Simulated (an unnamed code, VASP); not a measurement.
# C: VASP beside the unnamed code

```
CELL_PARAMETERS angstrom
0.00000 1.89379 1.64217
1.76136 0.00000 1.64217
1.76136 1.89379 0.00000
ATOMIC_POSITIONS crystal
C 0.50000 0.50000 0.50000
C 0.75000 0.75000 0.75000
```

Change from the starting cell: strain +e along x and -e along y -0.0375, strain +e along z and -e/2 along x and y -0.0700.

Alike in both runs: task single point; functional LDA; k mesh 12 × 12 × 12; occupations gaussian, width 0.05 eV; no spin polarisation.

|  | VASP | unnamed code |
| --- | --- | --- |
| version | VASP 6.6.1 | unnamed code |
| potentials or method | VASP PAW LDA potentials, release 64 (C_h), cutoff 910 eV | scalar-relativistic, plane waves, PAW |
| valence electrons in the cell | 8 | 8 |

|  | VASP | unnamed code | unnamed code less VASP |
| --- | --- | --- | --- |
| gap on the k mesh at the Fermi level (eV) | 1.56 | 1.57 | +0.009 |
| least direct gap on the mesh (eV) | 3.90 | 3.90 | -0.002 |

LDA's correlation is that of Perdew and Zunger in VASP and of Perdew and Wang (1992) in the unnamed code.

Noted on VASP's run: the cutoff is short for stress, so the pressure is rough.

Run times:

- unnamed code: 1.9 s of wall time on 1 thread of an Arm Neoverse V2, started by `dft run input.yaml --threads 1 --pin off --max-ram 2048MiB --backend cpu --events-out ev --progress --plain --runs-dir out`.

Each run was timed once on a host shared with other jobs, which can slow it. A run may also have computed things that aren't shown. The unnamed code was a development build.
